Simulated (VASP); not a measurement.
# CuSi16 (a cell with a defect) in VASP: notebook

CuSi16 (a cell with a defect) is run at these levels: PBEsol; tasks: relaxation of the atoms.

Everything below comes from runs of VASP 6.6.1. Logs are shortened: lines on timing, memory, paths and dates and some standing lists are left out, and cuts for length are marked.

### Step 1. The cell of the first run

The cell holds a defect, 17 atoms: a = 7.679 Å, b = 7.679 Å, c = 7.679 Å, α = 60.00°, β = 60.00°, γ = 60.00°.

### Step 2. Relaxation of the atoms, PBEsol, collinear spin

INCAR

```
  PREC = Accurate
  ENCUT = 520
  EDIFF = 1E-7
  ISMEAR = -1
  SIGMA = 0.02
  LREAL = Auto
  LASPH = True
  NELM = 150
  ALGO = Normal
  ISIF = 2
  LWAVE = False
  LCHARG = False
  ISPIN = 2
  MAGMOM = 0 0 0 0 0 0 0 0 0 0 0 0 0 0 0 0 1
  LORBIT = 11
  LMAXMIX = 4
  GGA = PS
  IBRION = 2
  NSW = 80
  EDIFFG = -0.03
  KPAR = 2
```

KPOINTS

```
Automatic mesh
0
Gamma
  2 2 2
```

POSCAR

```
CuSi16
1.0
    0.0000000000      5.4300000000      5.4300000000
    5.4300000000      0.0000000000      5.4300000000
    5.4300000000      5.4300000000      0.0000000000
Si Cu
16 1
Direct
    0.0000000000      0.0000000000      0.0000000000
    0.1250000000      0.1250000000      0.1250000000
    0.0000000000      0.0000000000      0.5000000000
    0.1250000000      0.1250000000      0.6250000000
    0.0000000000      0.5000000000      0.0000000000
    0.1250000000      0.6250000000      0.1250000000
    0.0000000000      0.5000000000      0.5000000000
    0.1250000000      0.6250000000      0.6250000000
    0.5000000000      0.0000000000      0.0000000000
    0.6250000000      0.1250000000      0.1250000000
    0.5000000000      0.0000000000      0.5000000000
    0.6250000000      0.1250000000      0.6250000000
    0.5000000000      0.5000000000      0.0000000000
    0.6250000000      0.6250000000      0.1250000000
    0.5000000000      0.5000000000      0.5000000000
    0.6250000000      0.6250000000      0.6250000000
    0.8823848000      0.8705436000      0.8713096000
```

Potentials or basis: VASP PAW PBE potentials, release 64 (Si, Cu).

Started as:

```console
cat potpaw_PBE.64/Si/POTCAR potpaw_PBE.64/Cu/POTCAR > POTCAR
mpirun -np 4 vasp_std > vasp.out
```

OUTCAR:

```text
PREC = Accurate
   ENCUT = 520
   EDIFF = 1E-7
   ISMEAR = -1
   LREAL = Auto
   LASPH = True
   NELM = 150
   ISIF = 2
   ISPIN = 2
   LORBIT = 11
   GGA = PS
   IBRION = 2
   NSW = 80
   EDIFFG = -0.03

 ion  position               nearest neighbor table
   1  0.000  0.000  0.000-   2 2.35   4 2.35   6 2.35  10 2.35  17 2.36
   2  0.125  0.125  0.125-   1 2.35   3 2.35   5 2.35   9 2.35
   3  0.000  0.000  0.500-  17 2.33   4 2.35   8 2.35  12 2.35   2 2.35
   4  0.125  0.125  0.625-   1 2.35   3 2.35   7 2.35  11 2.35  17 2.70
   5  0.000  0.500  0.000-  17 2.32   6 2.35   8 2.35  14 2.35   2 2.35
   6  0.125  0.625  0.125-   1 2.35   5 2.35   7 2.35  13 2.35  17 2.70
   7  0.000  0.500  0.500-   4 2.35   6 2.35   8 2.35  16 2.35
   8  0.125  0.625  0.625-   3 2.35   5 2.35   7 2.35  15 2.35  17 2.67
   9  0.500  0.000  0.000-   2 2.35  10 2.35  12 2.35  14 2.35  17 2.40
  10  0.625  0.125  0.125-   1 2.35   9 2.35  11 2.35  13 2.35  17 2.76
  11  0.500  0.000  0.500-   4 2.35  10 2.35  12 2.35  16 2.35
  12  0.625  0.125  0.625-   3 2.35   9 2.35  11 2.35  15 2.35  17 2.74
  13  0.500  0.500  0.000-   6 2.35  10 2.35  14 2.35  16 2.35
  14  0.625  0.625  0.125-   5 2.35   9 2.35  13 2.35  15 2.35  17 2.73
  15  0.500  0.500  0.500-   8 2.35  12 2.35  14 2.35  16 2.35
  16  0.625  0.625  0.625-   7 2.35  11 2.35  13 2.35  15 2.35
  17  0.882  0.871  0.871-   5 2.32   3 2.33   1 2.36   9 2.40   8 2.67   6 2.70   4 2.70  14 2.73
                            12 2.74  10 2.76

  LATTYP: Found a face centered cubic cell.
 ALAT       =    10.8600000000

  Lattice vectors:

 A1 = (   0.0000000000,   5.4300000000,   5.4300000000)
 A2 = (   5.4300000000,   0.0000000000,   5.4300000000)
 A3 = (   5.4300000000,   5.4300000000,   0.0000000000)

Analysis of symmetry for initial positions (statically):
=====================================================================
 Subroutine PRICEL returns:
 Original cell was already a primitive cell.

 Routine SETGRP: Setting up the symmetry group for a
 face centered cubic supercell.

 Subroutine GETGRP returns: Found  1 space group operations
 (whereof  1 operations were pure point group operations)
 out of a pool of 48 trial point group operations.

The static configuration has the point symmetry C_1 .

Analysis of symmetry for dynamics (positions and initial velocities):
=====================================================================
 Subroutine PRICEL returns:
 Original cell was already a primitive cell.

 Routine SETGRP: Setting up the symmetry group for a
 face centered cubic supercell.

 Subroutine GETGRP returns: Found  1 space group operations
 (whereof  1 operations were pure point group operations)
 out of a pool of 48 trial point group operations.

The dynamic configuration has the point symmetry C_1 .

Analysis of structural, dynamic, and magnetic symmetry:
=====================================================================
 Subroutine PRICEL returns:
 Original cell was already a primitive cell.

 Routine SETGRP: Setting up the symmetry group for a
 face centered cubic supercell.

 Subroutine GETGRP returns: Found  1 space group operations
 (whereof  1 operations were pure point group operations)
 out of a pool of 48 trial point group operations.

The overall configuration has the point symmetry C_1 .

 Subroutine INISYM returns: Found  1 space group operations
 (whereof  1 operations are pure point group operations),
 and found     1 'primitive' translations

----------------------------------------------------------------------------------------

                                     Primitive cell

  volume of cell :     320.2060

  direct lattice vectors                    reciprocal lattice vectors
     0.000000000  5.430000000  5.430000000    -0.092081031  0.092081031  0.092081031
     5.430000000  0.000000000  5.430000000     0.092081031 -0.092081031  0.092081031
     5.430000000  5.430000000  0.000000000     0.092081031  0.092081031 -0.092081031

  length of vectors
     7.679179644  7.679179644  7.679179644     0.159489025  0.159489025  0.159489025

  position of ions in fractional coordinates (direct lattice)
     0.000000000  0.000000000  0.000000000
     0.125000000  0.125000000  0.125000000
     0.000000000  0.000000000  0.500000000
[... 56 lines left out ...]
 Subroutine IBZKPT returns following result:
 ===========================================

 Found      8 irreducible k-points:

 Following reciprocal coordinates:
            Coordinates               Weight
  0.000000  0.000000  0.000000      1.000000
  0.500000  0.000000  0.000000      1.000000
  0.000000  0.500000  0.000000      1.000000
  0.000000  0.000000  0.500000      1.000000
  0.500000  0.500000  0.500000      1.000000
  0.500000  0.500000  0.000000      1.000000
  0.000000  0.500000  0.500000      1.000000
  0.500000  0.000000  0.500000      1.000000
[... 20 lines left out ...]
   EDIFFG = -.3E-01   stopping-criterion for IOM
   NSW    =     80    number of steps for IOM
   IBRION =      2    ionic relax: 0-MD 1-quasi-New 2-CG
   NFREE  =      1    steps in history (QN), initial steepest desc. (CG)
   ISIF   =      2    stress and relaxation
   ISYM   =      2    0-nonsym 1-usesym 2-fastsym
   POTIM  = 0.5000    time-step for ionic-motion
   TEBEG  =    0.0;   TEEND  =   0.0 temperature during run
   PSTRESS=    0.0 pullay stress
   NELECT =      75.0000    total number of electrons
   NUPDOWN=      -1.0000    fix difference up-down
   EMIN   =  10.00;   EMAX   =-10.00  energy-range for DOS
   EFERMI =   0.00;   METHOD = LEGACY
   ISMEAR =    -1;   SIGMA  =   0.02  broadening in eV -4-tet -1-fermi 0-gaus
   EFERMI_NEDOS =   21; number of points for ismear=-14 and -15
   IALGO  =     38    algorithm
   IMIX   =      4    mixing-type and parameters
     AMIX     =   0.40;   BMIX     =  1.00
     AMIX_MAG =   1.60;   BMIX_MAG =  1.00
  volume/ion in A,a.u.               =      18.84       127.11
  Fermi-wavevector in a.u.,A,eV,Ry     =   1.009142  1.907001 13.855720  1.018367
  Thomas-Fermi vector in A             =   2.142052
   LORBIT       =     11    0 simple, 1 ext, 2 COOP (PROOUT), +10 PAW based schemes
   GGA     = PS    functional components
   LHFCALC =     F    Hartree Fock is set to
   AEXX    =    0.0000 exact exchange contribution
   IVDW    =     0    specifies the selected vdW correction
   LEPSILON=     F    determine dielectric tensor
   LRPA    =     F    only Hartree local field effects (RPA)
 conjugate gradient relaxation of ions
 spin polarized calculation
  energy-cutoff  :      520.00
  volume of cell :      320.21
 maximum number of plane-waves:      8646
 NGX is ok and might be reduce to    60

--------------------------------------- Ionic step        1  -------------------------------------------

 number of electron      75.0000004 magnetization       0.0021814

 Free energy of the ion-electron system (eV)
  ---------------------------------------------------
  ext. energy  EPLUGINS =         0.00000000
  ---------------------------------------------------
  free energy    TOTEN  =       -93.36273836 eV

  energy without entropy =      -93.34903042  energy(sigma->0) =      -93.35588439

------------------------ aborting loop because EDIFF is reached ----------------------------------------

  FORCE on cell =-STRESS in cart. coord.  units (eV):
  Direction    XX          YY          ZZ          XY          YZ          ZX
  --------------------------------------------------------------------------------------
  -------------------------------------------------------------------------------------
  Total        5.5245696      5.5130331      5.5119416      0.1477309     -0.4608963      0.1959060
  in kB       27.6426417     27.5849179     27.5794567      0.7391837     -2.3061326      0.9802317
  external PRESSURE =      27.6023388 kB  Pullay stress =       0.0000000 kB
[... 344 lines left out ...]
--------------------------------------- Ionic step        8  -------------------------------------------

 number of electron      75.0000003 magnetization       0.0008229

 Free energy of the ion-electron system (eV)
  ---------------------------------------------------
  ext. energy  EPLUGINS =         0.00000000
  ---------------------------------------------------
  free energy    TOTEN  =       -93.41284192 eV

  energy without entropy =      -93.39056625  energy(sigma->0) =      -93.40170408

 E-fermi :   6.7633     XC(G=0):  -9.8087

 val. band max:        6.7577910153   @ k =   0.0000   0.5000   0.0000
 cond. band min:       6.7842673713   @ k =   0.0000   0.0000   0.0000
 fundamental gap:      0.0264763560
 Fermi energy:         6.7632859815

 spin component 1

 k-point     1 :       0.0000    0.0000    0.0000
  band No.  band energies     occupation
      1      -6.0075      1.00000
      2      -3.5984      1.00000
      3      -3.5973      1.00000
      4      -3.5945      1.00000
      5      -3.5793      1.00000
      6      -2.1019      1.00000
[... 397 lines left out ...]
     47      10.3407      0.00000
     48      10.3414      0.00000
 Fermi energy:         6.7632859815

 spin component 2

 k-point     1 :       0.0000    0.0000    0.0000
  band No.  band energies     occupation
      1      -6.0075      1.00000
      2      -3.5983      1.00000
      3      -3.5973      1.00000
      4      -3.5945      1.00000
      5      -3.5792      1.00000
      6      -2.1018      1.00000
[... 441 lines left out ...]
  FREE ENERGIE OF THE ION-ELECTRON SYSTEM (eV)
  ---------------------------------------------------
  free  energy   TOTEN  =       -93.4128419184 eV

  energy  without entropy=      -93.3905662475  energy(sigma->0) =      -93.40170408

 reached required accuracy - stopping structural energy minimisation

 total charge

# of ion       s       p       d       tot
------------------------------------------
    1        0.732   0.967   0.000   1.699
    2        0.775   0.942   0.000   1.717
    3        0.733   0.967   0.000   1.700
    4        0.737   0.945   0.000   1.683
    5        0.733   0.967   0.000   1.700
    6        0.737   0.946   0.000   1.683
[... 9 lines left out ...]
   16        0.740   0.960   0.000   1.700
   17        0.482   0.409   9.222  10.113
--------------------------------------------------
tot         12.318  15.657   9.222  37.196

 magnetization (x)

# of ion       s       p       d       tot
------------------------------------------
    1        0.000   0.000   0.000   0.000
    2        0.000   0.000   0.000   0.000
    3        0.000   0.000   0.000   0.000
    4        0.000   0.000   0.000   0.000
    5        0.000   0.000   0.000   0.000
    6        0.000   0.000   0.000   0.000
[... 9 lines left out ...]
   16        0.000  -0.000   0.000  -0.000
   17        0.000   0.000  -0.000   0.000
--------------------------------------------------
tot          0.000   0.000  -0.000   0.000
```

It took 7.7 min on 4 MPI ranks of Intel Xeon 6975P-C (Granite Rapids), shared host; peak memory 0.47 GiB.

Results:

```yaml
Free_energy: -93.4128 eV
Energy_gained_by_relaxing: 2.9 meV/atom
Ionic_steps: 8
Pressure_after_relaxing: 2.4 GPa
Largest_force_after_relaxing: 0.021 eV/Å
Net_moment: 0.00 μB per cell
Valence_electrons_inside_the_program's_atomic_spheres: Si 1.70, 1.72, 1.68, 1.69 (each value once); Cu 10.11
```

Forces in eV/Å, atoms in the order of the input:
```
Si  -0.001  0.002  0.001
Si  -0.017  0.009  0.008
Si  -0.001  0.002 -0.001
Si   0.001 -0.003 -0.003
Si   0.000 -0.001  0.002
Si   0.001 -0.003 -0.003
Si  -0.004  0.004  0.004
Si   0.003 -0.001 -0.001
Si   0.000 -0.001 -0.001
Si  -0.003  0.002  0.002
Si   0.008 -0.008  0.006
Si  -0.002  0.002  0.004
Si   0.008  0.006 -0.008
Si  -0.002  0.004  0.003
Si  -0.004 -0.007 -0.006
Si   0.001  0.000  0.000
Cu   0.012 -0.006 -0.005
```

Stress tensor (GPa, compression positive):
```
 2.35  0.04  0.05
 0.04  2.35 -0.09
 0.05 -0.09  2.35
```

Step by step:
| step | energy change (eV) | largest force (eV/Å) | pressure (GPa) |
| --- | --- | --- | --- |
| 1 | 0.0000 | 0.7582 | 2.76 |
| 2 | -0.0479 | 0.0932 | 2.41 |
| 3 | -0.0482 | 0.1056 | 2.38 |
| 4 | -0.0493 | 0.0574 | 2.36 |
| 5 | -0.0494 | 0.0681 | 2.35 |
| 6 | -0.0498 | 0.0368 | 2.35 |
| 7 | -0.0499 | 0.0330 | 2.35 |
| 8 | -0.0501 | 0.0205 | 2.35 |

Final structure:
```
Si Cu
1.0
     0.00000    5.43000    5.43000
     5.43000    0.00000    5.43000
     5.43000    5.43000    0.00000
Si Cu
16 1
Direct
  0.00157 0.00181 0.00181
  0.12647 0.12408 0.12424
  0.00201 0.00226 0.49355
  0.12563 0.12585 0.62410
  0.00208 0.49335 0.00232
  0.12563 0.62408 0.12584
  0.99865 0.50049 0.50048
  0.12561 0.62430 0.62435
  0.49666 0.00114 0.00113
  0.62425 0.12599 0.12598
  0.50024 0.99874 0.50058
  0.62450 0.12594 0.62372
  0.50023 0.50059 0.99874
  0.62455 0.62370 0.12592
  0.50022 0.50054 0.50052
  0.62487 0.62507 0.62506
  0.87922 0.87261 0.87297
```

Levels at points of the mesh, in eV from the Fermi level:
Spin up:
| k point | band 36 | band 37 | band 38 | band 39 | band 40 | band 41 |
| --- | --- | --- | --- | --- | --- | --- |
| (0.00, 0.00, 0.00) | -0.55 | -0.54 | -0.54 | 0.02 | 0.02 | 0.05 |
| (0.50, 0.00, 0.00) | -1.12 | -1.12 | -0.01 | 0.56 | 0.81 | 0.81 |
| (0.00, 0.50, 0.00) | -1.13 | -1.12 | -0.01 | 0.57 | 0.81 | 0.82 |
| (0.00, 0.00, 0.50) | -1.13 | -1.12 | -0.01 | 0.57 | 0.81 | 0.82 |
| (0.50, 0.50, 0.50) | -1.13 | -1.12 | -0.01 | 0.57 | 0.81 | 0.82 |
| (0.50, 0.50, 0.00) | -1.89 | -1.35 | 0.14 | 0.54 | 1.53 | 1.55 |
| (0.00, 0.50, 0.50) | -1.89 | -1.35 | 0.14 | 0.54 | 1.53 | 1.55 |
| (0.50, 0.00, 0.50) | -1.89 | -1.35 | 0.14 | 0.54 | 1.53 | 1.55 |
Spin down:
```
           k point  band 34  band 35  band 36  band 37  band 38  band 39  band 40  band 41  band 42  band 43
(0.00, 0.00, 0.00)    -1.26    -1.14    -0.55    -0.54    -0.54     0.02     0.02     0.05     0.06     0.07
(0.50, 0.00, 0.00)    -1.34    -1.34    -1.12    -1.12    -0.01     0.56     0.81     0.81     0.87     0.87
(0.00, 0.50, 0.00)    -1.34    -1.34    -1.13    -1.12    -0.01     0.57     0.81     0.82     0.86     0.87
(0.00, 0.00, 0.50)    -1.34    -1.34    -1.13    -1.12    -0.01     0.57     0.81     0.82     0.86     0.87
(0.50, 0.50, 0.50)    -1.34    -1.34    -1.13    -1.12    -0.01     0.57     0.81     0.82     0.86     0.87
(0.50, 0.50, 0.00)    -1.92    -1.92    -1.89    -1.35     0.14     0.54     1.53     1.55     1.55     1.56
(0.00, 0.50, 0.50)    -1.93    -1.92    -1.89    -1.35     0.14     0.54     1.53     1.55     1.55     1.56
(0.50, 0.00, 0.50)    -1.92    -1.92    -1.89    -1.35     0.14     0.54     1.53     1.55     1.55     1.56
```

Caveat: the k points lie up to 0.50 Å⁻¹ apart; the PAW data sets were made with another functional, which shifts forces and pressure a little.

### Step 3. Relaxation of the atoms, PBEsol, collinear spin

INCAR

```
ALGO = Normal ; EDIFF = 1E-7
EDIFFG = -0.03 ; ENCUT = 520
GGA = PS ; IBRION = 2
ISIF = 2 ; ISMEAR = -1
ISPIN = 2 ; KPAR = 2
LASPH = T ; LCHARG = F
LMAXMIX = 4 ; LORBIT = 11
LREAL = Auto ; LWAVE = F
MAGMOM = 0 0 0 0 0 0 0 0 0 0 0 0 0 0 0 0 1 ; NELM = 150
NSW = 80 ; PREC = Accurate
SIGMA = 0.02
```

KPOINTS

```
k-points
0
Gamma
  2 2 2
```

Edit POSCAR of step 2 so:

```diff
@@ -24,2 +24,2 @@
     0.6250000000      0.6250000000      0.6250000000
-    0.8823848000      0.8705436000      0.8713096000
+    0.7511877200      0.7379151100      0.7524626600
```

Potentials or basis: VASP PAW PBE potentials, release 64 (Si, Cu).

Started as:

```console
cat potpaw_PBE.64/Si/POTCAR potpaw_PBE.64/Cu/POTCAR > POTCAR
mpirun -np 4 vasp_std > vasp.out
```

It took 8.8 min on 4 MPI ranks of Intel Xeon 6975P-C (Granite Rapids), shared host; peak memory 0.48 GiB.

The run converged. Its results:

```yaml
Free_energy: -93.4128 eV
Energy_gained_by_relaxing: 3.3 meV/atom
Ionic_steps: 8
Pressure_after_relaxing: 2.3 GPa
Largest_force_after_relaxing: 0.029 eV/Å
Net_moment: 0.00 μB per cell
Valence_electrons_inside_the_program's_atomic_spheres: Si 1.70, 1.69, 1.68, 1.72 (each value once); Cu 10.11
```

Forces in eV/Å, atoms in the order of the input:
```
Si   0.001 -0.001  0.001
Si   0.017  0.017  0.017
Si  -0.001  0.001 -0.013
Si  -0.012 -0.013  0.012
Si   0.004 -0.008  0.004
Si  -0.006  0.007 -0.006
Si   0.005 -0.004  0.004
Si  -0.004  0.001  0.001
Si  -0.012  0.002 -0.001
Si   0.012 -0.012 -0.011
Si  -0.003  0.009 -0.002
Si   0.006 -0.008  0.006
Si   0.004 -0.004  0.004
Si   0.000  0.000 -0.003
Si  -0.014  0.015 -0.015
Si   0.002  0.004  0.002
Cu   0.003 -0.007  0.002
```

Stress tensor (GPa, compression positive):
```
 2.35  0.09 -0.06
 0.09  2.35  0.08
-0.06  0.08  2.35
```

Step by step:
```tsv
step	energy change (eV)	largest force (eV/Å)	pressure (GPa)
1	0.0000	0.8850	2.78
2	-0.0523	0.1409	2.40
3	-0.0525	0.1573	2.38
4	-0.0545	0.0842	2.36
5	-0.0547	0.1016	2.34
6	-0.0557	0.0584	2.34
7	-0.0561	0.0520	2.34
8	-0.0566	0.0288	2.35
```

Final structure:
```
CELL_PARAMETERS angstrom
0.00000 5.43000 5.43000
5.43000 0.00000 5.43000
5.43000 5.43000 0.00000
ATOMIC_POSITIONS crystal
Si 0.99995 0.00025 0.99994
Si 0.12438 0.12498 0.12433
Si 0.00177 0.00063 0.49887
Si 0.12445 0.12498 0.62637
Si 0.00068 0.49953 0.00080
Si 0.12454 0.62656 0.12451
Si 0.00030 0.49955 0.49915
Si 0.13077 0.62335 0.62296
Si 0.49893 0.00054 0.00179
Si 0.62639 0.12499 0.12442
Si 0.49900 0.00011 0.49897
Si 0.62451 0.12658 0.62448
Si 0.49919 0.49955 0.00034
Si 0.62284 0.62321 0.13117
Si 0.50018 0.49699 0.50054
Si 0.62224 0.62256 0.62222
Cu 0.75107 0.74356 0.75161
```

Levels at points of the mesh, in eV from the Fermi level:
Spin up:
```tsv
k point	band 34	band 35	band 36	band 37	band 38	band 39	band 40	band 41	band 42	band 43
(0.00, 0.00, 0.00)	-1.26	-1.14	-0.55	-0.54	-0.53	0.02	0.02	0.05	0.07	0.07
(0.50, 0.00, 0.00)	-1.34	-1.34	-1.13	-1.12	0.00	0.57	0.81	0.82	0.86	0.87
(0.00, 0.50, 0.00)	-1.34	-1.34	-1.12	-1.11	-0.01	0.56	0.81	0.81	0.87	0.87
(0.00, 0.00, 0.50)	-1.34	-1.34	-1.13	-1.13	0.00	0.57	0.81	0.82	0.86	0.87
(0.50, 0.50, 0.50)	-1.34	-1.34	-1.13	-1.13	-0.01	0.58	0.81	0.82	0.86	0.86
(0.50, 0.50, 0.00)	-1.93	-1.92	-1.89	-1.35	0.14	0.54	1.53	1.55	1.55	1.56
(0.00, 0.50, 0.50)	-1.93	-1.92	-1.89	-1.35	0.14	0.54	1.53	1.55	1.55	1.56
(0.50, 0.00, 0.50)	-1.93	-1.92	-1.89	-1.35	0.14	0.54	1.53	1.54	1.55	1.56
```
Spin down:
```tsv
k point	band 36	band 37	band 38	band 39	band 40	band 41
(0.00, 0.00, 0.00)	-0.55	-0.54	-0.53	0.02	0.02	0.05
(0.50, 0.00, 0.00)	-1.13	-1.12	0.00	0.57	0.81	0.82
(0.00, 0.50, 0.00)	-1.12	-1.11	-0.01	0.56	0.81	0.81
(0.00, 0.00, 0.50)	-1.13	-1.13	0.00	0.57	0.81	0.82
(0.50, 0.50, 0.50)	-1.13	-1.13	-0.01	0.58	0.81	0.82
(0.50, 0.50, 0.00)	-1.89	-1.35	0.14	0.54	1.53	1.55
(0.00, 0.50, 0.50)	-1.89	-1.35	0.14	0.54	1.53	1.55
(0.50, 0.00, 0.50)	-1.89	-1.35	0.14	0.54	1.53	1.54
```

Caveat: the k points lie up to 0.50 Å⁻¹ apart; the PAW data sets were made with another functional, which shifts forces and pressure a little.
